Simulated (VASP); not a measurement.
# WC in VASP: relaxation of the atoms with PBEsol

Aim: the relaxation of the atoms of WC with PBEsol.

Program: VASP 6.6.1. These are calculated values, not measurements. Logs are shortened: lines on timing, memory, paths and dates and some standing lists are left out, and cuts for length are marked.

### 1 The cell of the first run

The cell holds a slab with vacuum, 12 atoms: a = 5.797 Å, b = 2.898 Å, c = 22.069 Å, α = 90.00°, β = 90.00°, γ = 120.00°.

### 2 Relaxation of the atoms, PBEsol

INCAR

```
SYSTEM = WC
PREC = Accurate ; ENCUT = 520
EDIFF = 1E-7 ; ISMEAR = 0
SIGMA = 0.1 ; LREAL = .False.
LASPH = .True. ; NELM = 60
ALGO = Normal ; ISIF = 2
LWAVE = .False. ; LCHARG = .False.
LDIPOL = .True. ; IDIPOL = 3
DIPOL = 0.5 0.5 0.504 ; GGA = PS
IBRION = 2 ; NSW = 100
EDIFFG = -0.02 ; KPAR = 4
```

KPOINTS

```
Automatic mesh
0
Gamma
  6 12 1
  0 0 0
```

POSCAR

```
WC
1.0
    5.7968273287      0.0000000000      0.0000000000
   -1.4492068322      2.5100998640      0.0000000000
    0.0000000000      0.0000000000     22.0690297764
C W
6 6
Selective dynamics
Direct
    0.3333333333      0.3333333333      0.3398427605  F F F
    0.8333333333      0.3333333333      0.3398427605  F F F
    0.3360813427      0.3252652301      0.4690854434  T T T
    0.8340419466      0.3284566048      0.4714967488  T T T
    0.3969050371      0.4965289665      0.6013937988  T T T
    0.8093335495      0.2984956640      0.6098084077  T T T
    0.0000000000      0.0000000000      0.4039056563  F F F
    0.5000000000      0.0000000000      0.4039056563  F F F
   -0.0118788896     -0.0131177189      0.5351372937  T T T
    0.4814601700     -0.0222339257      0.5306519241  T T T
    0.0636612232     -0.0487149144      0.6566356031  T T T
    0.5300272250      0.0674596430      0.6842035615  T T T
```

Potentials or basis: VASP PAW PBE potentials, release 64 (C, W_sv).

Run with:

```console
$ cat potpaw_PBE.64/C/POTCAR potpaw_PBE.64/W_sv/POTCAR > POTCAR
$ mpirun -np 4 vasp_std > vasp.out
```

OUTCAR:

```text
SYSTEM = WC
   PREC = Accurate
   ENCUT = 520
   EDIFF = 1E-7
   ISMEAR = 0
   LREAL = .False.
   LASPH = .True.
   NELM = 60
   ISIF = 2
   GGA = PS
   IBRION = 2
   NSW = 100
   EDIFFG = -0.02

 ion  position               nearest neighbor table
   1  0.333  0.333  0.340-   7 2.19   8 2.19   8 2.19
   2  0.833  0.333  0.340-   8 2.19   7 2.19   7 2.19
   3  0.336  0.325  0.469-  10 2.10  10 2.13   8 2.18   7 2.22   8 2.22   9 2.28
   4  0.834  0.328  0.471-   9 2.15   9 2.17  10 2.20   7 2.23   8 2.24   7 2.25
   5  0.397  0.497  0.601-  10 1.98  11 2.16  12 2.32  10 2.38   9 2.54  12 2.54
   6  0.809  0.298  0.610-  11 2.01  12 2.16   9 2.35   9 2.39  11 2.40  10 2.40
   7  0.000  0.000  0.404-   1 2.19   2 2.19   2 2.19   3 2.22   4 2.23   4 2.25   9 2.90   8 2.90
                             8 2.90   8 2.90   8 2.90
   8  0.500  0.000  0.404-   3 2.18   2 2.19   1 2.19   1 2.19   3 2.22   4 2.24  10 2.80   7 2.90
                             7 2.90   7 2.90   7 2.90
   9  0.988  0.987  0.535-   4 2.15   4 2.17   3 2.28   6 2.35   6 2.39   5 2.54  11 2.73  10 2.87
                            10 2.87   7 2.90  10 2.93  10 2.93
  10  0.481  0.978  0.531-   5 1.98   3 2.10   3 2.13   4 2.20   5 2.38   6 2.40   8 2.80   9 2.87
                             9 2.87   9 2.93   9 2.93  12 3.40
  11  0.064  0.951  0.657-   6 2.01   5 2.16   6 2.40  12 2.62   9 2.73  12 2.93  12 3.07  12 3.33

  12  0.530  0.067  0.684-   6 2.16   5 2.32   5 2.54  11 2.62  11 2.93  11 3.07  11 3.33  10 3.40

  Warning from LATTYP: Monoclinic adjustment (A1->A3, A2->A1, A3->A2)!
  LATTYP: Found a simple orthorhombic cell.
 ALAT       =     2.8984136644
 B/A-ratio  =     1.7320508076
 C/A-ratio  =     7.6141753152

  Lattice vectors:

 A1 = (   1.4492068322,  -2.5100998640,   0.0000000000)
 A2 = (   4.3476204965,   2.5100998640,   0.0000000000)
 A3 = (   0.0000000000,   0.0000000000,  22.0690297764)

Analysis of symmetry for initial positions (statically):
=====================================================================
 Subroutine PRICEL returns:
 Original cell was already a primitive cell.

 Routine SETGRP: Setting up the symmetry group for a
 simple orthorhombic supercell.

 Subroutine GETGRP returns: Found  1 space group operations
 (whereof  1 operations were pure point group operations)
 out of a pool of  8 trial point group operations.

The static configuration has the point symmetry C_1 .

Analysis of symmetry for dynamics (positions and initial velocities):
=====================================================================
 Subroutine PRICEL returns:
 Original cell was already a primitive cell.

 Routine SETGRP: Setting up the symmetry group for a
 simple orthorhombic supercell.

 Subroutine GETGRP returns: Found  1 space group operations
 (whereof  1 operations were pure point group operations)
 out of a pool of  8 trial point group operations.

The dynamic configuration has the point symmetry C_1 .

Analysis of constrained symmetry for selective dynamics:
=====================================================================
 Subroutine PRICEL returns:
 Original cell was already a primitive cell.

 Routine SETGRP: Setting up the symmetry group for a
 simple orthorhombic supercell.

 Subroutine GETGRP returns: Found  1 space group operations
 (whereof  1 operations were pure point group operations)
 out of a pool of  8 trial point group operations.

The constrained configuration has the point symmetry C_1 .

 Subroutine INISYM returns: Found  1 space group operations
 (whereof  1 operations are pure point group operations),
 and found     1 'primitive' translations

----------------------------------------------------------------------------------------

                                     Primitive cell

  volume of cell :     321.1180

  direct lattice vectors                    reciprocal lattice vectors
     5.796827329  0.000000000  0.000000000     0.172508157  0.099597631  0.000000000
    -1.449206832  2.510099864  0.000000000     0.000000000  0.398390524  0.000000000
     0.000000000  0.000000000 22.069029776     0.000000000  0.000000000  0.045312368

[... 61 lines left out ...]
  0.166667  0.000000  0.000000      2.000000
  0.333333  0.000000  0.000000      2.000000
  0.500000  0.000000  0.000000      1.000000
  0.000000  0.083333  0.000000      2.000000
 -0.166667  0.083333  0.000000      2.000000
[... 16 lines left out ...]
  0.000000  0.333333  0.000000      2.000000
  0.333333  0.333333  0.000000      2.000000
 [... further k-points ...]
   k-points           NKPTS =     38   k-points in BZ     NKDIM =     38   number of bands    NBANDS=     64
   number of dos      NEDOS =    301   number of ions     NIONS =     12
   total plane-waves  NPLWV = 193536
   dimension x,y,z NGX =    48 NGY =   24 NGZ =  168
   dimension x,y,z NGXF=    96 NGYF=   48 NGZF=  336
   ions per type =               6   6
   NGX,Y,Z   is equivalent  to a cutoff of  13.77, 13.77, 12.66 a.u.
   NGXF,Y,Z  is equivalent  to a cutoff of  27.53, 27.53, 25.31 a.u.
 SYSTEM =  WC
   PREC   = accura    normal or accurate (medium, high low for compatibility)
   ISTART =      0    job   : 0-new  1-cont  2-samecut
   ICHARG =      2    charge: 1-file 2-atom 10-const
   ISPIN  =      1    spin polarized calculation?
   LNONCOLLINEAR =      F non collinear calculations
   LSORBIT =      F    spin-orbit coupling
   LASPH  =      T    aspherical Exc in radial PAW
   ENCUT  =  520.0 eV  38.22 Ry    6.18 a.u.  10.78  5.39 41.03*2*pi/ulx,y,z
   NELM   =     60;   NELMIN=  2; NELMDL= -5     # of ELM steps
   EDIFF  = 0.1E-06   stopping-criterion for ELM
   LREAL  =      F    real-space projection
   EDIFFG = -.2E-01   stopping-criterion for IOM
   NSW    =    100    number of steps for IOM
   IBRION =      2    ionic relax: 0-MD 1-quasi-New 2-CG
   NFREE  =      1    steps in history (QN), initial steepest desc. (CG)
   ISIF   =      2    stress and relaxation
   ISYM   =      2    0-nonsym 1-usesym 2-fastsym
   POTIM  = 0.5000    time-step for ionic-motion
   TEBEG  =    0.0;   TEEND  =   0.0 temperature during run
   PSTRESS=    0.0 pullay stress
   NELECT =     108.0000    total number of electrons
   NUPDOWN=      -1.0000    fix difference up-down
   EMIN   =  10.00;   EMAX   =-10.00  energy-range for DOS
   EFERMI =   0.00;   METHOD = LEGACY
   ISMEAR =     0;   SIGMA  =   0.10  broadening in eV -4-tet -1-fermi 0-gaus
   EFERMI_NEDOS =   21; number of points for ismear=-14 and -15
   IALGO  =     38    algorithm
   IMIX   =      4    mixing-type and parameters
     AMIX     =   0.40;   BMIX     =  1.00
     AMIX_MAG =   1.60;   BMIX_MAG =  1.00
  volume/ion in A,a.u.               =      26.76       180.58
  Fermi-wavevector in a.u.,A,eV,Ry     =   1.138486  2.151428 17.635212  1.296151
  Thomas-Fermi vector in A             =   2.275191
   LORBIT       =      0    0 simple, 1 ext, 2 COOP (PROOUT), +10 PAW based schemes
   GGA     = PS    functional components
   LHFCALC =     F    Hartree Fock is set to
   AEXX    =    0.0000 exact exchange contribution
   IVDW    =     0    specifies the selected vdW correction
   LEPSILON=     F    determine dielectric tensor
   LRPA    =     F    only Hartree local field effects (RPA)
 conjugate gradient relaxation of ions
 non-spin polarized calculation
 Gauss-broadening in eV      SIGMA  =   0.10
  energy-cutoff  :      520.00
  volume of cell :      321.12
 maximum number of plane-waves:      8723
 NGX is ok and might be reduce to    48

--------------------------------------- Ionic step        1  -------------------------------------------

 number of electron     108.0000000 magnetization

 Free energy of the ion-electron system (eV)
  ---------------------------------------------------
  ext. energy  EPLUGINS =         0.00000000
  ---------------------------------------------------
  free energy    TOTEN  =      -128.15774974 eV

  energy without entropy =     -128.12695556  energy(sigma->0) =     -128.14235265

------------------------ aborting loop because EDIFF is reached ----------------------------------------

  FORCE on cell =-STRESS in cart. coord.  units (eV):
  Direction    XX          YY          ZZ          XY          YZ          ZX
  --------------------------------------------------------------------------------------
  -------------------------------------------------------------------------------------
  Total       -6.9428761     -4.6276100    -21.0572088     -0.3553886     -1.8787862      1.7121650
  in kB      -34.6405988    -23.0888726   -105.0622702     -1.7731663     -9.3739650      8.5426302
  external PRESSURE =     -54.2639139 kB  Pullay stress =       0.0000000 kB
[... 119 lines left out ...]
  FREE ENERGIE OF THE ION-ELECTRON SYSTEM (eV)
  ---------------------------------------------------
  free  energy   TOTEN  =      -130.4859933033 eV

  energy  without entropy=     -130.4597898824  energy(sigma->0) =     -130.47289159

 dipolmoment           0.000000      0.000000      0.045819 electrons x Angstroem

[... ionic steps 4 to 27 ...]

--------------------------------------- Ionic step       28  -------------------------------------------

 number of electron     107.9999998 magnetization

------------------------ aborting loop because EDIFF is reached ----------------------------------------
[... 87 lines left out ...]
--------------------------------------- Ionic step       30  -------------------------------------------

 number of electron     107.9999998 magnetization

 dipolmoment           0.000000      0.000000     -0.099894 electrons x Angstroem

 Free energy of the ion-electron system (eV)
  ---------------------------------------------------
  ext. energy  EPLUGINS =         0.00000000
  ---------------------------------------------------
  free energy    TOTEN  =      -132.20515177 eV

  energy without entropy =     -132.18087557  energy(sigma->0) =     -132.19301367

 E-fermi :   0.7836     XC(G=0):  -6.3746

 val. band max:        0.7700026001   @ k =   0.1667   0.0000   0.0000
 cond. band min:       0.7952799124   @ k =   0.0000   0.0833   0.0000
 fundamental gap:      0.0252773123
 Fermi energy:         0.7835913345

 k-point     1 :       0.0000    0.0000    0.0000
  band No.  band energies     occupation
      1     -73.1414      2.00000
      2     -73.1093      2.00000
      3     -73.0827      2.00000
      4     -73.0493      2.00000
      5     -72.9026      2.00000
      6     -72.8424      2.00000
[... 1597 lines left out ...]
     63       4.3975      0.00000
     64       4.8197      0.00000

 [... further k-points ...]

------------------------ aborting loop because EDIFF is reached ----------------------------------------

 vacuum level on the upper side and lower side of the slab       (xc-potential included)        -0.728         0.501

  FORCE on cell =-STRESS in cart. coord.  units (eV):
  Direction    XX          YY          ZZ          XY          YZ          ZX
  --------------------------------------------------------------------------------------
  -------------------------------------------------------------------------------------
  Total       -6.6429692     -6.6383863    -14.2773025     -0.0042566     -0.0238872     -0.0112718
  in kB      -33.1442514    -33.1213856    -71.2347883     -0.0212379     -0.1191823     -0.0562390
  external PRESSURE =     -45.8334751 kB  Pullay stress =       0.0000000 kB
[... 27 lines left out ...]
  FREE ENERGIE OF THE ION-ELECTRON SYSTEM (eV)
  ---------------------------------------------------
  free  energy   TOTEN  =      -132.2051517656 eV

  energy  without entropy=     -132.1808755688  energy(sigma->0) =     -132.19301367

 reached required accuracy - stopping structural energy minimisation

 vacuum level on the upper side and lower side of the slab         5.753         7.011
```

It took 82 min on 4 MPI ranks of Intel Xeon 6975P-C (Granite Rapids), shared host; peak memory 0.92 GiB.

Results:

- Free energy: -132.2052 eV
- Energy gained by relaxing: 337.3 meV/atom
- Ionic steps: 30
- Band gap on the k mesh: zero (bands 54 and 55 overlap by 0.71 eV)

The path:
```tsv
step	energy change (eV)	largest force on free atoms (eV/Å)	pressure (GPa)
1	0.0000	4.7695	-5.43
2	-2.2722	3.0894	-5.90
3	-2.3282	4.1050	-5.56
4	-3.4733	2.8337	-5.59
5	-3.4961	2.6103	-5.75
6	-3.8489	1.2665	-6.43
7	-3.8495	1.1743	-6.42
8	-3.9452	0.5207	-5.96
9	-3.9465	0.6726	-5.89
10	-3.9862	0.4324	-5.60
11	-3.9910	0.5211	-5.43
12	-4.0129	0.2599	-5.35
13	-4.0140	0.3176	-5.32
14	-4.0269	0.1914	-5.03
15	-4.0278	0.2576	-4.92
16	-4.0341	0.1826	-4.71
17	-4.0343	0.2495	-4.67
18	-4.0389	0.1490	-4.53
19	-4.0389	0.1890	-4.51
20	-4.0413	0.0945	-4.47
21	-4.0414	0.1324	-4.46
22	-4.0430	0.0964	-4.45
23	-4.0430	0.0961	-4.45
24	-4.0442	0.0739	-4.44
25	-4.0445	0.1107	-4.43
26	-4.0454	0.0905	-4.46
27	-4.0465	0.1083	-4.55
28	-4.0472	0.0500	-4.59
29	-4.0472	0.0502	-4.59
30	-4.0474	0.0189	-4.58
```

Final structure:
```xyz
12
Lattice="5.7968 0.0000 0.0000 -1.4492 2.5101 0.0000 0.0000 0.0000 22.0690" Properties=species:S:1:pos:R:3 pbc="T T T"
C     1.4492    0.8367    7.5000
C     4.3476    0.8367    7.5000
C     1.4507    0.8365   10.4041
C     4.3478    0.8367   10.4036
C     1.4505    0.8371   13.2339
C     4.3481    0.8381   13.2328
W     0.0000    0.0000    8.9138
W     2.8984    0.0000    8.9138
W     0.0004    0.0003   11.7804
W     1.4502    2.5095   11.7802
W     0.0001    0.0013   14.5820
W     2.8996    0.0006   14.5825
```

Levels at points of the mesh, in eV from the Fermi level:
```tsv
k point	band 52	band 53	band 54	band 55	band 56	band 57
(0.00, 0.00, 0.00)	-0.10	-0.04	0.30	0.48	0.89	1.09
(0.50, 0.00, 0.00)	-1.04	-0.60	-0.60	0.89	0.89	1.39
(0.00, 0.50, 0.00)	-0.04	0.48	0.49	0.89	0.89	2.31
(0.50, 0.50, 0.00)	-1.09	-0.29	-0.28	-0.21	-0.21	1.41
```

Caveat: the PAW data sets were made with another functional, which shifts forces and pressure a little; spin-orbit coupling is left out, which moves the levels of the heavy elements.

The gap in the log of VASP goes by the Fermi energy; the results here count the filled bands.